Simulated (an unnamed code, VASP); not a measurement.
C: VASP beside the unnamed code

Contents of POSCAR:

```
C
1.0
    0.0000000000     -1.8023675937     -1.8023675937
   -1.8023675937      0.0000000000     -1.8023675937
    1.8023675937      1.8023675937     -3.6047351873
C
4
Direct
    0.7374556964      0.7661712329      0.7499999949
    0.2625443036      0.2338287671      0.2500000051
    0.3624556964      0.3911712329      0.8749999949
    0.8875443036      0.8588287671      0.3750000051
```

File INCAR.step1:

```
SYSTEM = C
PREC = Accurate
ENCUT = 910
ISMEAR = 0
SIGMA = 0.05
LREAL = .FALSE.
LASPH = .TRUE.
NELM = 120
NBANDS = 16
GGA = PE
ALGO = Normal
EDIFF = 1E-5
LWAVE = .TRUE.
LCHARG = .FALSE.
GGA_COMPAT = .FALSE.
```

Contents of INCAR.step2:

```
SYSTEM = C
PREC = Accurate
ENCUT = 910
EDIFF = 1E-6
ISMEAR = 0
SIGMA = 0.05
LREAL = .FALSE.
LASPH = .TRUE.
NELM = 120
ALGO = Normal
ISIF = 2
LWAVE = .FALSE.
LCHARG = .FALSE.
METAGGA = R2SCAN
LMIXTAU = .TRUE.
NBANDS = 16
ISTART = 1
GGA_COMPAT = .FALSE.
```

File KPOINTS:

```
regular mesh
0
G
  12 12 10
  0 0 0
```

Input for the unnamed code:

```yaml
crystal:
  lattice:
    - [0.0, -1.8023675937, -1.8023675937]
    - [-1.8023675937, 0.0, -1.8023675937]
    - [1.8023675937, 1.8023675937, -3.6047351873]
  atoms:
    - { symbol: C, position: [0.7374556964, 0.7661712329, 0.7499999949] }
    - { symbol: C, position: [0.2625443036, 0.2338287671, 0.2500000051] }
    - { symbol: C, position: [0.3624556964, 0.3911712329, 0.8749999949] }
    - { symbol: C, position: [0.8875443036, 0.8588287671, 0.3750000051] }
basis:
  ecutwfc: 520.0
kpoints:
  mp_grid: { grid: [12, 12, 10] }
hamiltonian:
  xc: r2scan
scf:
  occupations: { method: gaussian, width: 0.05 }
output:
  forces: true
  stress: true
  eigenvalues: true
```

Change from the starting cell: mode 4 frozen in at -0.037 Å, equal normal strain along x, y and z +0.0125.

Alike in both runs: task single point; functional r2SCAN; k mesh 12 × 12 × 10; occupations gaussian, width 0.05 eV; no spin polarisation.

|  | VASP | unnamed code |
| --- | --- | --- |
| version | VASP 6.6.1 | unnamed code |
| potentials or method | VASP PAW PBE potentials, release 64 (C_h) | scalar-relativistic, plane waves, PAW |
| plane-wave cutoff (eV) | 910 | 520 |
| valence electrons in the cell | 16 | 16 |

|  | VASP | unnamed code | unnamed code less VASP |
| --- | --- | --- | --- |
| gap on the k mesh at the Fermi level (eV) | 4.30 | 4.29 | -0.002 |
| least direct gap on the mesh (eV) | 5.76 | 5.76 | +0.001 |
| rms of the force components (eV/Å) | 0.295 | 0.295 | -0.0005 |

VASP's potentials were made for PBE, not for r2SCAN. Atom by atom the forces differ by 0.001 eV/Å (rms over components). The functional is the same, so the differences come from potentials, cutoffs and numerics.

Noted on VASP's run: the cutoff is under 1.25 times that of the potentials, so the pressure is a little rough.

How long it took:

|  | VASP | unnamed code |
| --- | --- | --- |
| wall time | not given | 24 s |
| run on | 1 core | 1 thread |
| processor | AMD EPYC 9R45 (Zen 5) | Arm Neoverse V2 |
| launch command | `mpirun -np 1 vasp_std > vasp.out` | `dft run input.yaml --threads 1 --pin off --max-ram 2048MiB --backend cpu --events-out ev --progress --plain --runs-dir out` |

Each run was timed once on a host shared with other jobs, which can slow it. A time includes anything else that the run computed. The unnamed code was a development build.
